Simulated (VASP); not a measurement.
Wanted: the native input for a VASP 6.6.1 run.

- Task: relaxation of cell and atoms
- Functional: PBE
- Potentials or basis: VASP PAW PBE potentials, release 64 (Zn, Se, S)
- Cutoff: 600 eV
- k mesh: 8 × 4 × 6
- Occupations: gaussian, width 0.02 eV
- Spin: no spin polarisation
- Dipole correction: no
- Further INCAR settings: ALGO = Normal; EDIFF = 1e-06; IBRION = 2; EDIFFG = -0.01; NSW = 100; ISIF = 3

The structure of Zn4Se3S lies in POSCAR:

```
Zn4Se3S
1.0
    4.0015399000      0.0000000000      0.0000000000
    0.0000000000      8.0088897000      0.0000000000
    0.0000000000      0.0000000000      5.6569268000
Zn Se S
4 3 1
Direct
    0.0000000000      0.7407120000      0.9934720000
    0.5000000000      0.5000000000      0.5176930000
    0.0000000000      0.2592880000      0.9934720000
    0.5000000000      0.0000000000      0.4947540000
    0.5000000000      0.7448270000      0.2501230000
    0.5000000000      0.2551730000      0.2501230000
    0.0000000000      0.0000000000      0.7508930000
    0.0000000000      0.5000000000      0.7494700000
```

The input as run:

INCAR

```
SYSTEM = Zn4Se3S
ALGO = Normal
EDIFF = 1E-6
EDIFFG = -0.01
ENCUT = 600
GGA = PE
IBRION = 2
ISIF = 3
ISMEAR = 0
KPAR = 4
LASPH = .True.
LCHARG = .False.
LREAL = .False.
LWAVE = .False.
NELM = 60
NSW = 100
PREC = Accurate
SIGMA = 0.02
```

KPOINTS

```
k-points
0
Gamma
  8 4 6
  0 0 0
```

Potentials or basis: VASP PAW PBE potentials, release 64 (Zn, Se, S).

Run with:

```console
$ cat potpaw_PBE.64/Zn/POTCAR potpaw_PBE.64/Se/POTCAR potpaw_PBE.64/S/POTCAR > POTCAR
$ mpirun -np 4 vasp_std > vasp.out
```

Results of the run:

* Relaxed volume: 22.74 Å³/atom
* Relaxed cell: a = 4.006 Å, b = 8.018 Å, c = 5.664 Å, α = 90.00°, β = 90.00°, γ = 90.00°
* Space group after relaxing (to 0.1 Å): Pmm2 (No. 25)
* Energy gained by relaxing: 0.0 meV/atom
* Ionic steps: 2
* Pressure after relaxing: 0.0 GPa
* Band gap on the k mesh: 1.27 eV

Run time: 7.9 min on 4 MPI ranks on Oxide Virtual Turin-like Processor, with other jobs on the host, peak memory 0.65 GiB a rank.
